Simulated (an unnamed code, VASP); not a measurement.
# One calculation of Cl, two programs

```xyz
4
Lattice="3.0952 -1.9880 0.0000 3.0952 1.9880 0.0000 0.0000 0.0000 8.1857" Properties=species:S:1:pos:R:3 pbc="T T T"
Cl    3.0952   -1.4970    4.9729
Cl    3.0952    1.4970    3.2127
Cl    3.0952   -0.4910    0.8801
Cl    3.0952    0.4910    7.3056
```

Change from the starting cell: epitaxial_xy strain -1.0%.

Alike in both runs: task single point; functional PBE; k mesh 8 × 8 × 4; occupations fermi-dirac, width 0.02 eV; no spin polarisation.

|  | VASP | unnamed code |
| --- | --- | --- |
| version | VASP 6.6.1 | unnamed code |
| potentials or method | VASP PAW PBE potentials, release 64 (Cl) | plane waves, PAW |
| plane-wave cutoff (eV) | 520 | 420 |
| valence electrons in the cell | 28 | 28 |

```csv
,VASP,unnamed code,unnamed code less VASP
gap on the k mesh at the Fermi level (eV),2.18,2.14,-0.047
pressure (GPa),2.0,2.4,+0.42
"traceless stress, the component that is largest in VASP (GPa)",-0.51,-0.04,+0.464
rms of the force components (eV/Å),0.023,0.128,+0.1045
```

Atom by atom the forces differ by 0.108 eV/Å (rms over components).

How long it took:

|  | VASP | unnamed code |
| --- | --- | --- |
| wall time | not given | 2.1 s |
| run on | 1 core | 4 threads |
| processor | virtual AMD Turin | Intel Xeon Platinum 8259CL (Skylake/Cascade Lake) |
| launch command | `mpirun -np 1 vasp_std > vasp.out` | `dft run input.yaml --threads 4 --pin off --max-ram 5529MiB --backend cpu --events-out ev --progress --plain --runs-dir out` |

Each time is that of a single run on a shared host, so it is rough. A time includes anything else that the run computed. The unnamed code was a development build.
